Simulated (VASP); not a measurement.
# CoSiGe3 (Pm-3m) in VASP: notebook

CoSiGe3 is run at these levels: PBE; tasks: single point, relaxation of cell and atoms.

All numbers are computed with VASP 6.6.1; they aren't measurements. Logs are shortened: lines on timing, memory, paths and dates and some standing lists are left out, and cuts for length are marked.

## (1) The cell of the first run

It takes space group Pm-3m (No. 221, cubic). Conventional cell: a = 4.547 Å, b = 4.547 Å, c = 4.547 Å, α = 90.00°, β = 90.00°, γ = 90.00°. Co (site symmetry m-3m) has 6 Ge at 2.27 Å within 3.0 Å. Within 4.2 Å of Si (site symmetry m-3m) lie 12 Ge at 3.22 Å and 8 Co at 3.94 Å. Ge (site symmetry 4/mmm) has 2 Co at 2.27 Å within 3.0 Å.

The cell was generated, and may not be a known phase.

## (2) Single point, PBE

The input, INCAR:

```
SYSTEM = CoSiGe3
PREC     = Accurate       ! precision mode
ENCUT    = 520            ! plane-wave cutoff, eV
EDIFF    = 1E-6           ! SCF threshold, eV
ISMEAR   = 0              ! smearing method
SIGMA    = 0.1            ! smearing width, eV
LREAL    = .False.        ! projectors in reciprocal space
LASPH    = .True.         ! aspherical terms in the spheres
NELM     = 80             ! most SCF steps
ALGO     = Normal         ! electronic algorithm
ISIF     = 2              ! what is computed and relaxed
LWAVE    = .False.        ! write WAVECAR
LCHARG   = .False.        ! write CHGCAR
GGA      = PE             ! functional
NBANDS   = 36             ! bands
```

The input, KPOINTS:

```
regular mesh
0
Gamma
  8 8 8
  0 0 0
```

The input, POSCAR:

```
CoSiGe3
1.0
    4.5468817923      0.0000000000      0.0000000000
    0.0000000000      4.5468817923      0.0000000000
    0.0000000000      0.0000000000      4.5468817923
Co Si Ge
1 1 3
Direct
    0.5000000000      0.5000000000      0.5000000000
    0.0000000000      0.0000000000      0.0000000000
    0.5000000000      0.5000000000      0.0000000000
    0.0000000000      0.5000000000      0.5000000000
    0.5000000000      0.0000000000      0.5000000000
```

Potentials or basis: VASP PAW PBE potentials, release 64 (Co, Si, Ge_d).

Run with:

```bash
cat potpaw_PBE.64/Co/POTCAR potpaw_PBE.64/Si/POTCAR potpaw_PBE.64/Ge_d/POTCAR > POTCAR
mpirun -np 1 vasp_std > vasp.out
```

OUTCAR:

```text
SYSTEM = CoSiGe3
   PREC = Accurate
   ENCUT = 520
   EDIFF = 1E-6
   ISMEAR = 0
   LREAL = .False.
   LASPH = .True.
   NELM = 80
   ISIF = 2
   GGA = PE

 ion  position               nearest neighbor table
   1  0.500  0.500  0.500-   3 2.27   4 2.27   5 2.27   3 2.27   5 2.27   4 2.27
   2  0.000  0.000  0.000-
   3  0.500  0.500  0.000-   1 2.27   1 2.27
   4  0.000  0.500  0.500-   1 2.27   1 2.27
   5  0.500  0.000  0.500-   1 2.27   1 2.27

  LATTYP: Found a simple cubic cell.
 ALAT       =     4.5468817923

  Lattice vectors:

 A1 = (   4.5468817923,   0.0000000000,   0.0000000000)
 A2 = (   0.0000000000,   4.5468817923,   0.0000000000)
 A3 = (   0.0000000000,   0.0000000000,   4.5468817923)

Analysis of symmetry for initial positions (statically):
=====================================================================
 Subroutine PRICEL returns:
 Original cell was already a primitive cell.

 Routine SETGRP: Setting up the symmetry group for a
 simple cubic supercell.

 Subroutine GETGRP returns: Found 48 space group operations
 (whereof 48 operations were pure point group operations)
 out of a pool of 48 trial point group operations.

The static configuration has the point symmetry O_h .

Analysis of symmetry for dynamics (positions and initial velocities):
=====================================================================
 Subroutine PRICEL returns:
 Original cell was already a primitive cell.

 Routine SETGRP: Setting up the symmetry group for a
 simple cubic supercell.

 Subroutine GETGRP returns: Found 48 space group operations
 (whereof 48 operations were pure point group operations)
 out of a pool of 48 trial point group operations.

The dynamic configuration has the point symmetry O_h .

 Subroutine INISYM returns: Found 48 space group operations
 (whereof 48 operations are pure point group operations),
 and found     1 'primitive' translations

----------------------------------------------------------------------------------------

                                     Primitive cell

  volume of cell :      94.0028

  direct lattice vectors                    reciprocal lattice vectors
     4.546881792  0.000000000  0.000000000     0.219930943  0.000000000  0.000000000
     0.000000000  4.546881792  0.000000000     0.000000000  0.219930943  0.000000000
     0.000000000  0.000000000  4.546881792     0.000000000  0.000000000  0.219930943

  length of vectors
     4.546881792  4.546881792  4.546881792     0.219930943  0.219930943  0.219930943

  position of ions in fractional coordinates (direct lattice)
     0.500000000  0.500000000  0.500000000
     0.000000000  0.000000000  0.000000000
     0.500000000  0.500000000  0.000000000
     0.000000000  0.500000000  0.500000000
     0.500000000  0.000000000  0.500000000

  ion indices of the primitive-cell ions
   primitive index   ion index
                 1           1
                 2           2
                 3           3
                 4           4
                 5           5

----------------------------------------------------------------------------------------

 KPOINTS: regular mesh

Automatic generation of k-mesh.
 Grid dimensions read from file:
 generate k-points for:    8    8    8

 Generating k-lattice:

  Cartesian coordinates                     Fractional coordinates (reciprocal lattice)
     0.027491368  0.000000000  0.000000000     0.125000000  0.000000000  0.000000000
     0.000000000  0.027491368  0.000000000     0.000000000  0.125000000  0.000000000
     0.000000000  0.000000000  0.027491368     0.000000000  0.000000000  0.125000000

  Length of vectors
     0.027491368  0.027491368  0.027491368

  Shift w.r.t. Gamma in fractional coordinates (k-lattice)
     0.000000000  0.000000000  0.000000000

 Subroutine IBZKPT returns following result:
 ===========================================

 Found     35 irreducible k-points:

 Following reciprocal coordinates:
            Coordinates               Weight
  0.000000  0.000000  0.000000      1.000000
  0.125000  0.000000  0.000000      6.000000
  0.250000  0.000000  0.000000      6.000000
  0.375000  0.000000  0.000000      6.000000
  0.500000  0.000000  0.000000      3.000000
  0.125000  0.125000  0.000000     12.000000
[... 16 lines left out ...]
  0.375000  0.375000  0.125000     24.000000
  0.500000  0.375000  0.125000     24.000000
 [... further k-points ...]
   k-points           NKPTS =     35   k-points in BZ     NKDIM =     35   number of bands    NBANDS=     36
   number of dos      NEDOS =    301   number of ions     NIONS =      5
   total plane-waves  NPLWV =  46656
   dimension x,y,z NGX =    36 NGY =   36 NGZ =   36
   dimension x,y,z NGXF=    72 NGYF=   72 NGZF=   72
   ions per type =               1   1   3
   NGX,Y,Z   is equivalent  to a cutoff of  13.16, 13.16, 13.16 a.u.
   NGXF,Y,Z  is equivalent  to a cutoff of  26.33, 26.33, 26.33 a.u.
 SYSTEM =  CoSiGe3
   PREC   = accura    normal or accurate (medium, high low for compatibility)
   ISTART =      0    job   : 0-new  1-cont  2-samecut
   ICHARG =      2    charge: 1-file 2-atom 10-const
   ISPIN  =      1    spin polarized calculation?
   LNONCOLLINEAR =      F non collinear calculations
   LSORBIT =      F    spin-orbit coupling
   LASPH  =      T    aspherical Exc in radial PAW
   ENCUT  =  520.0 eV  38.22 Ry    6.18 a.u.   8.45  8.45  8.45*2*pi/ulx,y,z
   NELM   =     80;   NELMIN=  2; NELMDL= -5     # of ELM steps
   EDIFF  = 0.1E-05   stopping-criterion for ELM
   LREAL  =      F    real-space projection
   EDIFFG = 0.1E-04   stopping-criterion for IOM
   NSW    =      0    number of steps for IOM
   IBRION =     -1    ionic relax: 0-MD 1-quasi-New 2-CG
   NFREE  =      0    steps in history (QN), initial steepest desc. (CG)
   ISIF   =      2    stress and relaxation
   ISYM   =      2    0-nonsym 1-usesym 2-fastsym
   POTIM  = 0.5000    time-step for ionic-motion
   TEBEG  =    0.0;   TEEND  =   0.0 temperature during run
   PSTRESS=    0.0 pullay stress
   NELECT =      55.0000    total number of electrons
   NUPDOWN=      -1.0000    fix difference up-down
   EMIN   =  10.00;   EMAX   =-10.00  energy-range for DOS
   EFERMI =   0.00;   METHOD = LEGACY
   ISMEAR =     0;   SIGMA  =   0.10  broadening in eV -4-tet -1-fermi 0-gaus
   EFERMI_NEDOS =   21; number of points for ismear=-14 and -15
   IALGO  =     38    algorithm
   IMIX   =      4    mixing-type and parameters
     AMIX     =   0.40;   BMIX     =  1.00
     AMIX_MAG =   1.60;   BMIX_MAG =  1.00
  volume/ion in A,a.u.               =      18.80       126.87
  Fermi-wavevector in a.u.,A,eV,Ry     =   1.369248  2.587503 25.508742  1.874840
  Thomas-Fermi vector in A             =   2.495140
   LORBIT       =      0    0 simple, 1 ext, 2 COOP (PROOUT), +10 PAW based schemes
   GGA     = PE    functional components
   LHFCALC =     F    Hartree Fock is set to
   AEXX    =    0.0000 exact exchange contribution
   IVDW    =     0    specifies the selected vdW correction
   LEPSILON=     F    determine dielectric tensor
   LRPA    =     F    only Hartree local field effects (RPA)
 non-spin polarized calculation
 Gauss-broadening in eV      SIGMA  =   0.10
  energy-cutoff  :      520.00
  volume of cell :       94.00
 maximum number of plane-waves:      2560
 NGX is ok and might be reduce to    36

 number of electron      54.9999971 magnetization

 Free energy of the ion-electron system (eV)
  ---------------------------------------------------
  ext. energy  EPLUGINS =         0.00000000
  ---------------------------------------------------
  free energy    TOTEN  =       -23.89777247 eV

  energy without entropy =      -23.86934011  energy(sigma->0) =      -23.88355629

 E-fermi :   6.2397     XC(G=0): -10.7855

 val. band max:        6.2349856344   @ k =   0.3750   0.2500   0.2500
 cond. band min:       6.2623281152   @ k =   0.5000   0.3750   0.0000
 fundamental gap:      0.0273424808
 Fermi energy:         6.2396624547

 k-point     1 :       0.0000    0.0000    0.0000
  band No.  band energies     occupation
      1     -18.6015      2.00000
      2     -18.6015      2.00000
      3     -18.5887      2.00000
      4     -18.5887      2.00000
      5     -18.5887      2.00000
      6     -18.5623      2.00000
[... 28 lines left out ...]
     35      11.7274      0.00000
     36      11.9130      0.00000

 k-point     2 :       0.1250    0.0000    0.0000
  band No.  band energies     occupation
      1     -18.6014      2.00000
      2     -18.6002      2.00000
      3     -18.5886      2.00000
      4     -18.5886      2.00000
      5     -18.5885      2.00000
      6     -18.5635      2.00000
[... 28 lines left out ...]
     35      12.2705      0.00000
     36      12.2784      0.00000

 k-point     3 :       0.2500    0.0000    0.0000
  band No.  band energies     occupation
      1     -18.6010      2.00000
      2     -18.5964      2.00000
      3     -18.5884      2.00000
      4     -18.5884      2.00000
      5     -18.5879      2.00000
      6     -18.5670      2.00000
[... 28 lines left out ...]
     35      11.5521      0.00000
     36      11.5521      0.00000
[... 742 lines left out ...]
 k-point    23 :       0.3750    0.3750    0.1250
  band No.  band energies     occupation
      1     -18.5970      2.00000
      2     -18.5940      2.00000
      3     -18.5916      2.00000
      4     -18.5859      2.00000
      5     -18.5811      2.00000
      6     -18.5803      2.00000
[... 28 lines left out ...]
     35      10.4844      0.00000
     36      12.8414      0.00000

 k-point    24 :       0.5000    0.3750    0.1250
  band No.  band energies     occupation
      1     -18.5976      2.00000
      2     -18.5933      2.00000
      3     -18.5899      2.00000
      4     -18.5859      2.00000
      5     -18.5839      2.00000
      6     -18.5797      2.00000
[... 28 lines left out ...]
     35      11.1272      0.00000
     36      12.5279      0.00000

 [... further k-points ...]

------------------------ aborting loop because EDIFF is reached ----------------------------------------

  FORCE on cell =-STRESS in cart. coord.  units (eV):
  Direction    XX          YY          ZZ          XY          YZ          ZX
  --------------------------------------------------------------------------------------
  -------------------------------------------------------------------------------------
  Total        0.0683999      0.0683999      0.0683999      0.0000000      0.0000000      0.0000000
  in kB        1.1658031      1.1658031      1.1658031      0.0000000      0.0000000      0.0000000
  external PRESSURE =       1.1658031 kB  Pullay stress =       0.0000000 kB

 VOLUME and BASIS-vectors are now :
 -----------------------------------------------------------------------------
  energy-cutoff  :      520.00
  volume of cell :       94.00
      direct lattice vectors                 reciprocal lattice vectors
     4.546881792  0.000000000  0.000000000     0.219930943  0.000000000  0.000000000
     0.000000000  4.546881792  0.000000000     0.000000000  0.219930943  0.000000000
     0.000000000  0.000000000  4.546881792     0.000000000  0.000000000  0.219930943

 POSITION                                       TOTAL-FORCE (eV/Angst)
 -----------------------------------------------------------------------------------
      2.27344      2.27344      2.27344         0.000000      0.000000      0.000000
      0.00000      0.00000      0.00000         0.000000      0.000000      0.000000
      2.27344      2.27344      0.00000         0.000000      0.000000      0.000000
      0.00000      2.27344      2.27344         0.000000      0.000000      0.000000
      2.27344      0.00000      2.27344         0.000000      0.000000      0.000000
 -----------------------------------------------------------------------------------
    total drift:                                0.000000      0.000000      0.000000

  FREE ENERGIE OF THE ION-ELECTRON SYSTEM (eV)
  ---------------------------------------------------
  free  energy   TOTEN  =       -23.8977724688 eV

  energy  without entropy=      -23.8693401053  energy(sigma->0) =      -23.88355629
```

Run time: 94 s. Hardware: 1 thread of Intel Xeon 8481C, shared host; peak memory 0.27 GiB.

What came out:

- Free energy: -23.8978 eV
- Pressure: 0.1 GPa
- Band gap on the k mesh: zero (an odd number of electrons rules out a gap without spin polarisation)

Caveat: an odd number of electrons without spin polarisation forces a metal; a magnetic or distorted state may lie lower. Spin polarisation is off, so any magnetic state and its effect on volume and gap are missing.

## (3) Single point, PBE, collinear spin, ferromagnetic start

This run uses another cell than the first one, of 17.23 Å³/atom.

The input, INCAR:

```
SYSTEM = CoSiGe3
ALGO     = Normal         ! electronic algorithm
EDIFF    = 1E-7           ! SCF threshold, eV
ENCUT    = 520            ! plane-wave cutoff, eV
GGA      = PE             ! functional
ISIF     = 2              ! what is computed and relaxed
ISMEAR   = 0              ! smearing method
ISPIN    = 2              ! spin polarisation
LASPH    = .TRUE.         ! aspherical terms in the spheres
LCHARG   = .TRUE.         ! write CHGCAR
LELF     = .TRUE.         ! ELF
LMAXMIX  = 4              ! l up to which the mixer works
LORBIT   = 11             ! projections on sites
LREAL    = .FALSE.        ! projectors in reciprocal space
LVHAR    = .TRUE.       
LWAVE    = .FALSE.        ! write WAVECAR
MAGMOM   = 3 0 0 0 0      ! initial moments
NBANDS   = 40             ! bands
NELM     = 150            ! most SCF steps
PREC     = Accurate       ! precision mode
SIGMA    = 0.1            ! smearing width, eV
```

The input, KPOINTS:

```
k-points
0
G
  4 4 4
  0 0 0
```

Edit POSCAR of step 2 so:

```diff
@@ -2,5 +2,5 @@
 1.0
-    4.5468817923      0.0000000000      0.0000000000
-    0.0000000000      4.5468817923      0.0000000000
-    0.0000000000      0.0000000000      4.5468817923
+    4.4167802600      0.0000000000      0.0000000000
+    0.0000000000      4.4167802600      0.0000000000
+    0.0000000000      0.0000000000      4.4167802600
 Co Si Ge
```

Potentials or basis: VASP PAW PBE potentials, release 64 (Co, Si, Ge_d).

Run with:

```bash
cat potpaw_PBE.64/Co/POTCAR potpaw_PBE.64/Si/POTCAR potpaw_PBE.64/Ge_d/POTCAR > POTCAR
mpirun -np 1 vasp_std > vasp.out
```

Run time: 94 s. Hardware: 1 thread of Intel Xeon 8481C, shared host; peak memory 0.27 GiB.

The run converged. Its results:

```
Free energy                                           : -23.8988 eV
Pressure                                              : 8.0 GPa
Net moment                                            : 0.00 μB per cell
Valence electrons inside the program's atomic spheres : Co 8.95; Si 1.52; Ge 12.31
```

Levels at points of the mesh, in eV from the Fermi level:
Spin up:
```
           k point  band 25  band 26  band 27  band 28  band 29  band 30
(0.00, 0.00, 0.00)    -2.03    -0.26    -0.26     1.49     1.49     1.49
(0.50, 0.00, 0.00)    -2.01    -0.39    -0.29    -0.29    -0.05     0.07
(0.50, 0.50, 0.00)    -1.33    -1.04    -1.04     0.09     0.79     1.25
(0.50, 0.50, 0.50)    -3.26    -1.05    -1.05    -1.05     5.87     5.87
```
Spin down:
```tsv
k point	band 24	band 25	band 26	band 27	band 28	band 29	band 30	band 31
(0.00, 0.00, 0.00)	-2.03	-2.03	-0.26	-0.26	1.49	1.49	1.49	2.15
(0.50, 0.00, 0.00)	-2.80	-2.01	-0.39	-0.29	-0.29	-0.05	0.07	2.90
(0.50, 0.50, 0.00)	-2.68	-1.33	-1.04	-1.04	0.09	0.79	1.25	1.39
(0.50, 0.50, 0.50)	-3.26	-3.26	-1.05	-1.05	-1.05	5.87	5.87	5.87
```

Caveat: the cell stands under pressure; the moments typed at the start vanished in this run.

## (4) Single point, PBE, collinear spin, ferromagnetic start

This run uses another cell than the first one, of 18.59 Å³/atom.

The input, INCAR:

```
SYSTEM = CoSiGe3
PREC = Accurate
ENCUT = 520
EDIFF = 1E-7
ISMEAR = 0
SIGMA = 0.1
LREAL = .False.
LASPH = .True.
NELM = 150
ALGO = Normal
ISIF = 2
LWAVE = .False.
LCHARG = .False.
ISPIN = 2
MAGMOM = 3 0 0 0 0
LORBIT = 11
LMAXMIX = 4
GGA = PE
NBANDS = 40
```

The input, KPOINTS:

```
regular mesh
0
Gamma
  4 4 4
  0 0 0
```

Edit POSCAR of step 3 so:

```diff
@@ -2,5 +2,5 @@
 1.0
-    4.4167802600      0.0000000000      0.0000000000
-    0.0000000000      4.4167802600      0.0000000000
-    0.0000000000      0.0000000000      4.4167802600
+    4.5300164825      0.0000000000      0.0000000000
+    0.0000000000      4.5300164825      0.0000000000
+    0.0000000000      0.0000000000      4.5300164825
 Co Si Ge
```

Run with:

```bash
cat potpaw_PBE.64/Co/POTCAR potpaw_PBE.64/Si/POTCAR potpaw_PBE.64/Ge_d/POTCAR > POTCAR
mpirun -np 1 vasp_std > vasp.out
```

Wall time 98 s (1 thread of Intel Xeon 8481C, shared host); peak memory 0.26 GiB.

It converged, with:

- Free energy: -24.0644 eV
- Pressure: 0.3 GPa
- Net moment: 0.00 μB per cell
- Valence electrons inside the program's atomic spheres: Co 8.75; Si 1.50; Ge 12.25

Levels at points of the mesh, in eV from the Fermi level:
Spin up:
```csv
k point,band 24,band 25,band 26,band 27,band 28,band 29,band 30,band 31
"(0.00, 0.00, 0.00)",-1.77,-1.77,-0.24,-0.24,1.40,1.40,1.40,2.09
"(0.50, 0.00, 0.00)",-2.55,-1.75,-0.20,-0.20,-0.19,-0.01,0.00,2.54
"(0.50, 0.50, 0.00)",-2.50,-1.21,-1.02,-1.02,0.18,0.74,1.05,1.38
"(0.50, 0.50, 0.50)",-2.94,-2.94,-0.89,-0.89,-0.89,5.46,5.46,5.46
```
Spin down:
```tsv
k point	band 23	band 24	band 25	band 26	band 27	band 28	band 29	band 30	band 31	band 32
(0.00, 0.00, 0.00)	-1.77	-1.77	-1.77	-0.24	-0.24	1.40	1.40	1.40	2.09	2.09
(0.50, 0.00, 0.00)	-2.55	-2.55	-1.75	-0.20	-0.20	-0.19	-0.01	0.00	2.54	3.14
(0.50, 0.50, 0.00)	-2.54	-2.50	-1.21	-1.02	-1.02	0.18	0.74	1.05	1.38	1.38
(0.50, 0.50, 0.50)	-4.98	-2.94	-2.94	-0.89	-0.89	-0.89	5.46	5.46	5.46	5.59
```

Caveat: the moments typed at the start vanished in this run.

(Continued in part 2 of 2.)

The gap in the log of VASP goes by the Fermi energy; the results here count the filled bands.